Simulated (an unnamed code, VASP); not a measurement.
# Os in VASP and in the unnamed code

The input INCAR:

```
PREC     = Accurate       # precision mode
ENCUT    = 520            # plane-wave cutoff, eV
EDIFF    = 1E-6           # SCF threshold, eV
ISMEAR   = -1             # smearing method
SIGMA    = 0.05           # smearing width, eV
LREAL    = F              # projectors in reciprocal space
LASPH    = T              # aspherical terms in the spheres
NELM     = 80             # most SCF steps
ALGO     = Normal         # electronic algorithm
ISIF     = 2              # what is computed and relaxed
LWAVE    = F              # write WAVECAR
LCHARG   = F              # write CHGCAR
LDIPOL   = T            
IDIPOL   = 3            
DIPOL    = 0.5 0.5 0.500
GGA      = CA             # functional
NBANDS   = 33             # bands
```

File KPOINTS:

```
regular mesh
0
Gamma
  13 9 1
```

Contents of POSCAR:

```
Os
1.0
    2.7147872332      0.0000000000      0.0000000000
    0.0000000000      4.2926626049      0.0000000000
    0.0000000000      0.0000000000     21.4858000000
Os
6
Direct
    0.7500000000      0.7500000000      0.3788121569
    0.2500000000      0.2500000000      0.4079939599
    0.2500000000      0.7500000000      0.4833559938
    0.7500000000      0.2500000000      0.5166440049
    0.7500000000      0.7500000000      0.5920060404
    0.2500000000      0.2500000000      0.6211878441
```

Input for the unnamed code:

```yaml
crystal:
  lattice:
    - [2.7147872332, 0.0, 0.0]
    - [0.0, 4.2926626049, 0.0]
    - [0.0, 0.0, 21.4858]
  atoms:
    - { symbol: Os, position: [0.75, 0.75, 0.3788121569] }
    - { symbol: Os, position: [0.25, 0.25, 0.4079939599] }
    - { symbol: Os, position: [0.25, 0.75, 0.4833559938] }
    - { symbol: Os, position: [0.75, 0.25, 0.5166440049] }
    - { symbol: Os, position: [0.75, 0.75, 0.5920060404] }
    - { symbol: Os, position: [0.25, 0.25, 0.6211878441] }
  periodic: [true, true, false]
kpoints:
  mp_grid: { grid: [13, 9, 1] }
scf:
  occupations: { method: fermi_dirac, width: 0.05 }
hamiltonian:
  xc: lda
  pseudopotentials: { kind: all_electron, lapw: { basis_error: 0.001 } }
output:
  forces: true
  stress: true
  eigenvalues: true
```

Alike in both runs: task single point; functional LDA; k mesh 13 × 9 × 1; occupations fermi-dirac, width 0.05 eV; no spin polarisation.

|  | VASP | unnamed code |
| --- | --- | --- |
| version | VASP 6.6.1 | unnamed code |
| potentials or method | VASP PAW LDA potentials, release 64 (Os), cutoff 520 eV | all-electron LAPW, scalar-relativistic |

VASP gave:

```
rms of the force components (eV/Å) : 0.025
```

Q: Estimate the unnamed code's values.

A: rms of the force components (eV/Å): 0.002.

LDA's correlation is that of Perdew and Zunger in VASP and of Perdew and Wang (1992) in the unnamed code. Atom by atom the forces differ by 0.025 eV/Å (rms over components). The unnamed code ran all-electron here, and VASP with PAW potentials. The unnamed code's warnings: slab cell height set.

Neither program's run includes spin-orbit coupling.

Cost of the runs:

|  | VASP | unnamed code |
| --- | --- | --- |
| wall time | not given | 8.1 min |
| run on | 1 core | 2 threads |
| processor | Intel Xeon 8259CL | Arm Neoverse V1 |
| launch command | `mpirun -np 1 vasp_std > vasp.out` | `dft run input.yaml --threads 2 --pin off --max-ram 5120MiB --backend cpu --events-out ev --progress --plain --runs-dir out` |

Each run was timed once on a shared host, so it is rough. A time includes anything else that the run computed. The unnamed code was a development build.
